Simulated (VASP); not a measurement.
# Si in VASP: settings compared

Aim: see how the results for Si move with the level of theory and the settings. Levels: PBEsol, r2SCAN. Tasks: single point.

All numbers are computed with VASP 6.6.1; they aren't measurements. Logs are shortened: lines on timing, memory, paths and dates and some standing lists are left out, and cuts for length are marked.

## 1. The cell of the first run

The typed cell holds 4 atoms: a = 3.840 Å, b = 3.840 Å, c = 5.434 Å, α = 90.00°, β = 90.00°, γ = 90.00°.

## 2. Single point, PBEsol

INCAR

```
SYSTEM = Si
ALGO = Normal ; EDIFF = 1E-6
ENCUT = 500 ; GGA = PS
GGA_COMPAT = .False. ; ISIF = 2
ISMEAR = 0 ; LASPH = .True.
LCHARG = .True. ; LELF = .True.
LREAL = .False. ; LVHAR = .True.
LWAVE = .False. ; NBANDS = 16
NELM = 120 ; PREC = Accurate
SIGMA = 0.01
```

KPOINTS

```
k-points
0
Gamma
  8 8 6
  0 0 0
```

POSCAR

```
Si
1.0
    3.8402969286      0.0000000000      0.0000000000
    0.0000000000      3.8402969286      0.0000000000
    0.0000000000      0.0000000000      5.4343572483
Si
4
Direct
    0.0000000000      0.0000000000      0.0000000000
    0.5000000000      0.0000000000      0.2500000000
    0.5000000000      0.5000000000      0.5000000000
    0.0000000000      0.5000000000      0.7500000000
```

Potentials or basis: VASP PAW PBE potentials, release 64 (Si).

On the command line:

```sh
$ cat potpaw_PBE.64/Si/POTCAR > POTCAR
$ mpirun -np 1 vasp_std > vasp.out
```

OUTCAR:

```text
SYSTEM = Si
   EDIFF = 1E-6
   ENCUT = 500
   GGA = PS
   ISIF = 2
   ISMEAR = 0
   LASPH = .True.
   LREAL = .False.
   NELM = 120
   PREC = Accurate

 ion  position               nearest neighbor table
   1  0.000  0.000  0.000-   2 2.35   4 2.35   4 2.35   2 2.35
   2  0.500  0.000  0.250-   1 2.35   3 2.35   3 2.35   1 2.35
   3  0.500  0.500  0.500-   2 2.35   4 2.35   2 2.35   4 2.35
   4  0.000  0.500  0.750-   1 2.35   3 2.35   1 2.35   3 2.35

  LATTYP: Found a simple tetragonal cell.
 ALAT       =     3.8402969286
 C/A-ratio  =     1.4150877782

  Lattice vectors:

 A1 = (   3.8402969286,   0.0000000000,   0.0000000000)
 A2 = (   0.0000000000,   3.8402969286,   0.0000000000)
 A3 = (   0.0000000000,   0.0000000000,   5.4343572483)

Analysis of symmetry for initial positions (statically):
=====================================================================
 Subroutine PRICEL returns following result:

  LATTYP: Found a body centered tetragonal cell.
 ALAT       =     3.8402969286
 C/A-ratio  =     1.4150877782

  Lattice vectors:

 A1 = (   1.9201484643,  -1.9201484643,  -2.7171786242)
 A2 = (  -1.9201484643,   1.9201484643,  -2.7171786241)
 A3 = (   1.9201484643,   1.9201484643,   2.7171786241)

   2 primitive cells build up your supercell.

 Routine SETGRP: Setting up the symmetry group for a
 simple tetragonal supercell.

 Subroutine GETGRP returns: Found 16 space group operations
 (whereof  8 operations were pure point group operations)
 out of a pool of 16 trial point group operations.

The static configuration has the point symmetry D_2d.
 The point group associated with its full space group is D_4h.

Analysis of symmetry for dynamics (positions and initial velocities):
=====================================================================
 Subroutine PRICEL returns following result:

  LATTYP: Found a body centered tetragonal cell.
 ALAT       =     3.8402969286
 C/A-ratio  =     1.4150877782

  Lattice vectors:

 A1 = (   1.9201484643,  -1.9201484643,  -2.7171786242)
 A2 = (  -1.9201484643,   1.9201484643,  -2.7171786241)
 A3 = (   1.9201484643,   1.9201484643,   2.7171786241)

   2 primitive cells build up your supercell.

 Routine SETGRP: Setting up the symmetry group for a
 simple tetragonal supercell.

 Subroutine GETGRP returns: Found 16 space group operations
 (whereof  8 operations were pure point group operations)
 out of a pool of 16 trial point group operations.

The dynamic configuration has the point symmetry D_2d.
 The point group associated with its full space group is D_4h.

 Subroutine INISYM returns: Found 16 space group operations
 (whereof  8 operations are pure point group operations),
 and found     2 'primitive' translations

----------------------------------------------------------------------------------------

                                     Primitive cell

  volume of cell :      40.0726

  direct lattice vectors                    reciprocal lattice vectors
     1.920148464 -1.920148464 -2.717178624     0.260396531  0.000000000 -0.184014402
    -1.920148464  1.920148464 -2.717178624     0.000000000  0.260396531 -0.184014402
     1.920148464  1.920148464  2.717178624     0.260396531  0.260396531  0.000000000

  length of vectors
     3.841484079  3.841484079  3.841484079     0.318853656  0.318853656  0.368256306

  position of ions in fractional coordinates (direct lattice)
     0.000000000  0.000000000  0.000000000
     0.250000000  0.750000000  0.500000000

  ion indices of the primitive-cell ions
   primitive index   ion index
                 1           1
                 2           2

----------------------------------------------------------------------------------------

 KPOINTS: k-points

Automatic generation of k-mesh.
 Grid dimensions read from file:
 generate k-points for:    8    8    6

 Generating k-lattice:

  Cartesian coordinates                     Fractional coordinates (reciprocal lattice)
     0.032549566  0.000000000  0.000000000     0.125000000  0.000000000  0.000000000
     0.000000000  0.032549566  0.000000000     0.000000000  0.125000000  0.000000000
     0.000000000  0.000000000  0.030669067     0.000000000  0.000000000  0.166666667

  Length of vectors
     0.032549566  0.032549566  0.030669067

  Shift w.r.t. Gamma in fractional coordinates (k-lattice)
     0.000000000  0.000000000  0.000000000

 Subroutine IBZKPT returns following result:
 ===========================================

 Found     60 irreducible k-points:

 Following reciprocal coordinates:
            Coordinates               Weight
  0.000000  0.000000  0.000000      1.000000
  0.125000  0.000000  0.000000      4.000000
  0.250000  0.000000  0.000000      4.000000
  0.375000  0.000000  0.000000      4.000000
  0.500000  0.000000  0.000000      2.000000
  0.125000  0.125000  0.000000      4.000000
[... 16 lines left out ...]
  0.375000  0.125000  0.166667     16.000000
  0.500000  0.125000  0.166667      8.000000
 [... further k-points ...]
   k-points           NKPTS =     60   k-points in BZ     NKDIM =     60   number of bands    NBANDS=     16
   number of dos      NEDOS =    301   number of ions     NIONS =      4
   total plane-waves  NPLWV =  31360
   dimension x,y,z NGX =    28 NGY =   28 NGZ =   40
   dimension x,y,z NGXF=    56 NGYF=   56 NGZF=   80
   ions per type =               4
   NGX,Y,Z   is equivalent  to a cutoff of  12.12, 12.12, 12.24 a.u.
   NGXF,Y,Z  is equivalent  to a cutoff of  24.24, 24.24, 24.47 a.u.
 SYSTEM =  Si
   PREC   = accura    normal or accurate (medium, high low for compatibility)
   ISTART =      0    job   : 0-new  1-cont  2-samecut
   ICHARG =      2    charge: 1-file 2-atom 10-const
   ISPIN  =      1    spin polarized calculation?
   LNONCOLLINEAR =      F non collinear calculations
   LSORBIT =      F    spin-orbit coupling
   LASPH  =      T    aspherical Exc in radial PAW
   ENCUT  =  500.0 eV  36.75 Ry    6.06 a.u.   7.00  7.00  9.91*2*pi/ulx,y,z
   NELM   =    120;   NELMIN=  2; NELMDL= -5     # of ELM steps
   EDIFF  = 0.1E-05   stopping-criterion for ELM
   LREAL  =      F    real-space projection
   EDIFFG = 0.1E-04   stopping-criterion for IOM
   NSW    =      0    number of steps for IOM
   IBRION =     -1    ionic relax: 0-MD 1-quasi-New 2-CG
   NFREE  =      0    steps in history (QN), initial steepest desc. (CG)
   ISIF   =      2    stress and relaxation
   ISYM   =      2    0-nonsym 1-usesym 2-fastsym
   POTIM  = 0.5000    time-step for ionic-motion
   TEBEG  =    0.0;   TEEND  =   0.0 temperature during run
   PSTRESS=    0.0 pullay stress
   NELECT =      16.0000    total number of electrons
   NUPDOWN=      -1.0000    fix difference up-down
   EMIN   =  10.00;   EMAX   =-10.00  energy-range for DOS
   EFERMI =   0.00;   METHOD = LEGACY
   ISMEAR =     0;   SIGMA  =   0.01  broadening in eV -4-tet -1-fermi 0-gaus
   EFERMI_NEDOS =   21; number of points for ismear=-14 and -15
   IALGO  =     38    algorithm
   IMIX   =      4    mixing-type and parameters
     AMIX     =   0.40;   BMIX     =  1.00
     AMIX_MAG =   1.60;   BMIX_MAG =  1.00
  volume/ion in A,a.u.               =      20.04       135.21
  Fermi-wavevector in a.u.,A,eV,Ry     =   0.956802  1.808094 12.455735  0.915471
  Thomas-Fermi vector in A             =   2.085763
   LORBIT       =      0    0 simple, 1 ext, 2 COOP (PROOUT), +10 PAW based schemes
   GGA     = PS    functional components
   LHFCALC =     F    Hartree Fock is set to
   AEXX    =    0.0000 exact exchange contribution
   IVDW    =     0    specifies the selected vdW correction
   LEPSILON=     F    determine dielectric tensor
   LRPA    =     F    only Hartree local field effects (RPA)
 non-spin polarized calculation
 Gauss-broadening in eV      SIGMA  =   0.01
  energy-cutoff  :      500.00
  volume of cell :       80.15
 maximum number of plane-waves:      2072
   NGX = 15   NGY = 15   NGZ = 19

 number of electron      15.9999999 magnetization

 Free energy of the ion-electron system (eV)
  ---------------------------------------------------
  ext. energy  EPLUGINS =         0.00000000
  ---------------------------------------------------
  free energy    TOTEN  =       -22.98391977 eV

  energy without entropy =      -22.98391977  energy(sigma->0) =      -22.98391977

 E-fermi :   5.8793     XC(G=0):  -9.5505

 val. band max:        5.7838920495   @ k =   0.0000   0.0000   0.0000
 cond. band min:       6.2435736323   @ k =   0.0000   0.0000   0.1667
 fundamental gap:      0.4596815827
 Fermi energy:         5.8792681593

 k-point     1 :       0.0000    0.0000    0.0000
  band No.  band energies     occupation
      1      -6.2027      2.00000
      2      -2.0471      2.00000
      3      -2.0471      2.00000
      4       2.9132      2.00000
      5       2.9132      2.00000
      6       5.7794      2.00000
[... 8 lines left out ...]
     15      13.4645      0.00000
     16      13.4762      0.00000

 k-point     2 :       0.1250    0.0000    0.0000
  band No.  band energies     occupation
      1      -6.0658      2.00000
      2      -2.1133      2.00000
      3      -1.8993      2.00000
      4       2.2134      2.00000
      5       3.0231      2.00000
      6       4.7280      2.00000
[... 8 lines left out ...]
     15      12.8500      0.00000
     16      13.3239      0.00000

 k-point     3 :       0.2500    0.0000    0.0000
  band No.  band energies     occupation
      1      -5.6603      2.00000
      2      -2.4532      2.00000
      3      -1.4572      2.00000
      4       1.4224      2.00000
      5       3.0870      2.00000
      6       3.3433      2.00000
[... 8 lines left out ...]
     15      12.0533      0.00000
     16      13.2042      0.00000
[... 362 lines left out ...]
 k-point    23 :       0.3750    0.1250    0.1667
  band No.  band energies     occupation
      1      -4.7653      2.00000
      2      -3.1718      2.00000
      3      -0.9645      2.00000
      4       0.9082      2.00000
      5       1.9219      2.00000
      6       3.3571      2.00000
[... 8 lines left out ...]
     15      12.1097      0.00000
     16      12.4150      0.00000

 k-point    24 :       0.5000    0.1250    0.1667
  band No.  band energies     occupation
      1      -3.9479      2.00000
      2      -3.9479      2.00000
      3      -0.2461      2.00000
      4      -0.2461      2.00000
      5       2.6202      2.00000
      6       2.6202      2.00000
[... 8 lines left out ...]
     15      11.3333      0.00000
     16      11.3333      0.00000

 [... further k-points ...]
[... 5 lines left out ...]
  --------------------------------------------------------------------------------------
  -------------------------------------------------------------------------------------
  Total        0.1151453      0.1151453      0.0565628      0.0000000      0.0000000      0.0000000
  in kB        2.3018611      2.3018611      1.1307415      0.0000000      0.0000000      0.0000000
  external PRESSURE =       1.9114879 kB  Pullay stress =       0.0000000 kB

 VOLUME and BASIS-vectors are now :
 -----------------------------------------------------------------------------
  energy-cutoff  :      500.00
  volume of cell :       80.15
      direct lattice vectors                 reciprocal lattice vectors
     3.840296929  0.000000000  0.000000000     0.260396531  0.000000000  0.000000000
     0.000000000  3.840296929  0.000000000     0.000000000  0.260396531  0.000000000
     0.000000000  0.000000000  5.434357248     0.000000000  0.000000000  0.184014402

 POSITION                                       TOTAL-FORCE (eV/Angst)
 -----------------------------------------------------------------------------------
      0.00000      0.00000      0.00000         0.000000      0.000000      0.000000
      1.92015      0.00000      1.35859         0.000000     -0.000000      0.000000
      1.92015      1.92015      2.71718        -0.000000      0.000000     -0.000000
      0.00000      1.92015      4.07577         0.000000     -0.000000     -0.000000
 -----------------------------------------------------------------------------------
    total drift:                               -0.000000      0.000000      0.000000

  FREE ENERGIE OF THE ION-ELECTRON SYSTEM (eV)
  ---------------------------------------------------
  free  energy   TOTEN  =       -22.9839197746 eV

  energy  without entropy=      -22.9839197746  energy(sigma->0) =      -22.98391977
```

Run time: 42 s. Hardware: 1 thread of AMD EPYC 9R45 (Zen 5), shared host; peak memory 0.16 GiB.

What came out:

- Free energy: -22.9839 eV
- Pressure: 0.2 GPa
- Band gap on the k mesh: 0.46 eV

Caveat: the PAW data sets were made with another functional, which shifts forces and pressure a little. Expect the measured gap to be larger: semilocal functionals such as PBEsol lack the derivative discontinuity.

## 3. Single point, PBEsol

INCAR

```
PREC     = Accurate       # precision mode
ENCUT    = 500            # plane-wave cutoff, eV
EDIFF    = 1E-6           # SCF threshold, eV
ISMEAR   = 0              # smearing method
SIGMA    = 0.01           # smearing width, eV
LREAL    = F              # projectors in reciprocal space
LASPH    = T              # aspherical terms in the spheres
NELM     = 120            # most SCF steps
ALGO     = Normal         # electronic algorithm
ISIF     = 2              # what is computed and relaxed
LWAVE    = F              # write WAVECAR
LCHARG   = F              # write CHGCAR
GGA      = PS             # functional
NBANDS   = 16             # bands
GGA_COMPAT= F
```

KPOINTS

```
Automatic mesh
0
Gamma
  8 8 6
```

POSCAR, as its differences from that of step 2:

```diff
@@ -4,3 +4,3 @@
     0.0000000000      3.8402969286      0.0000000000
-    0.0000000000      0.0000000000      5.4343572483
+    0.0000000000      0.0000000000      5.4310000000
 Si
```

Potentials or basis: VASP PAW PBE potentials, release 64 (Si).

On the command line:

```sh
$ cat potpaw_PBE.64/Si/POTCAR > POTCAR
$ mpirun -np 1 vasp_std > vasp.out
```

Wall time 44 s (1 thread of AMD EPYC 9R45 (Zen 5), shared host); peak memory 0.16 GiB.

The run converged. Its results:

| Quantity | Value |
| --- | --- |
| Free energy | -22.9839 eV |
| Pressure | 0.2 GPa |
| Band gap on the k mesh | 0.46 eV |

Levels at points of the mesh, in eV from the valence-band top:
```
           k point  band 5  band 6  band 7  band 8  band 9  band 10  band 11  band 12
(0.00, 0.00, 0.00)   -2.87    0.00    0.00    0.00    0.59     0.59     2.52     2.52
(0.50, 0.00, 0.00)   -3.81   -3.81   -1.34   -1.34    2.36     2.36     4.74     4.74
(0.50, 0.50, 0.00)   -2.87   -2.87   -2.87   -2.87    0.59     0.59     0.59     0.59
(0.00, 0.00, 0.50)   -1.91   -1.91   -1.91   -1.91    1.03     1.03     3.02     3.02
(0.50, 0.00, 0.50)   -1.20   -1.20   -1.20   -1.20    1.46     1.46     3.27     3.27
(0.50, 0.50, 0.50)   -3.91   -3.91   -3.91   -3.91    4.17     4.17     4.17     4.17
```

Caveat: the PAW data sets were made with another functional, which shifts forces and pressure a little.

## 4. Single point, r2SCAN

POSCAR, as its differences from that of step 3:

```diff
@@ -4,3 +4,3 @@
     0.0000000000      3.8402969286      0.0000000000
-    0.0000000000      0.0000000000      5.4310000000
+    0.0000000000      0.0000000000      5.4343572483
 Si
```

INCAR.step1

```
PREC     = Accurate       # precision mode
ENCUT    = 550            # plane-wave cutoff, eV
ISMEAR   = 0              # smearing method
SIGMA    = 0.01           # smearing width, eV
LREAL    = False          # projectors in reciprocal space
LASPH    = True           # aspherical terms in the spheres
NELM     = 120            # most SCF steps
NBANDS   = 16             # bands
GGA      = PE             # functional
ALGO     = Normal         # electronic algorithm
EDIFF    = 1E-5           # SCF threshold, eV
LWAVE    = True           # write WAVECAR
LCHARG   = False          # write CHGCAR
GGA_COMPAT= False
```

INCAR.step2

```
PREC     = Accurate       # precision mode
ENCUT    = 550            # plane-wave cutoff, eV
EDIFF    = 1E-6           # SCF threshold, eV
ISMEAR   = 0              # smearing method
SIGMA    = 0.01           # smearing width, eV
LREAL    = False          # projectors in reciprocal space
LASPH    = True           # aspherical terms in the spheres
NELM     = 120            # most SCF steps
ALGO     = Normal         # electronic algorithm
ISIF     = 2              # what is computed and relaxed
LWAVE    = False          # write WAVECAR
LCHARG   = True           # write CHGCAR
METAGGA  = R2SCAN         # meta-GGA
LMIXTAU  = True         
LELF     = True           # ELF
LVHAR    = True         
NBANDS   = 16             # bands
ISTART   = 1            
GGA_COMPAT= False
```

KPOINTS is that of step 3.

On the command line:

```sh
$ cat potpaw_PBE.64/Si/POTCAR > POTCAR
$ cp INCAR.step1 INCAR
$ mpirun -np 1 vasp_std > vasp.out
$ cp INCAR.step2 INCAR
$ mpirun -np 1 vasp_std > vasp.out
```

It took 3.5 min on 1 thread of AMD EPYC 9R45 (Zen 5), shared host; peak memory 0.19 GiB.

The run converged. Its results:

```
Free energy            : -35.0979 eV
Pressure               : 0.4 GPa
Band gap on the k mesh : 0.78 eV
```

Stress tensor (GPa, compression positive):
```
0.46 0.00 0.00
0.00 0.46 0.00
0.00 0.00 0.35
```

Levels at points of the mesh, in eV from the valence-band top:
| k point | band 4 | band 5 | band 6 | band 7 | band 8 | band 9 | band 10 | band 11 | band 12 | band 13 |
| --- | --- | --- | --- | --- | --- | --- | --- | --- | --- | --- |
| (0.00, 0.00, 0.00) | -3.01 | -3.01 | 0.00 | 0.00 | 0.00 | 0.92 | 0.92 | 2.76 | 2.76 | 2.76 |
| (0.50, 0.00, 0.00) | -5.70 | -3.91 | -3.91 | -1.40 | -1.40 | 2.74 | 2.74 | 5.13 | 5.13 | 5.53 |
| (0.50, 0.50, 0.00) | -8.16 | -3.01 | -3.01 | -3.01 | -3.01 | 0.92 | 0.92 | 0.92 | 0.92 | 10.87 |
| (0.00, 0.00, 0.50) | -3.62 | -1.99 | -1.99 | -1.99 | -1.99 | 1.34 | 1.34 | 3.45 | 3.45 | 6.15 |
| (0.50, 0.00, 0.50) | -7.27 | -1.28 | -1.28 | -1.27 | -1.27 | 1.88 | 1.88 | 3.58 | 3.58 | 3.59 |
| (0.50, 0.50, 0.50) | -7.98 | -4.02 | -4.02 | -4.02 | -4.02 | 4.59 | 4.59 | 4.59 | 4.59 | 5.42 |

Caveat: the PAW data sets were made with another functional, which shifts forces and pressure a little.

## 5. The runs side by side

| level | cell | cutoff (eV) | gap on the mesh (eV) | pressure (GPa) |
| --- | --- | --- | --- | --- |
| PBEsol | a = 3.840, b = 3.840, c = 5.434 Å, 4 atoms | 500 | 0.46 | 0.2 |
| PBEsol | a = 3.840, b = 3.840, c = 5.431 Å, 4 atoms | 500 | 0.46 | 0.2 |
| r2SCAN | a = 3.840, b = 3.840, c = 5.434 Å, 4 atoms | 550 | 0.78 | 0.4 |

Alike in all rows: task single point; potentials or basis VASP PAW PBE potentials, release 64 (Si); no spin polarisation; k mesh 8 × 8 × 6; smearing gaussian 0.01 eV.

Caveats: the PAW data sets were made with another functional, which shifts forces and pressure a little.

Total energies depend on the potentials used, so only differences within one code and one set of settings carry meaning.
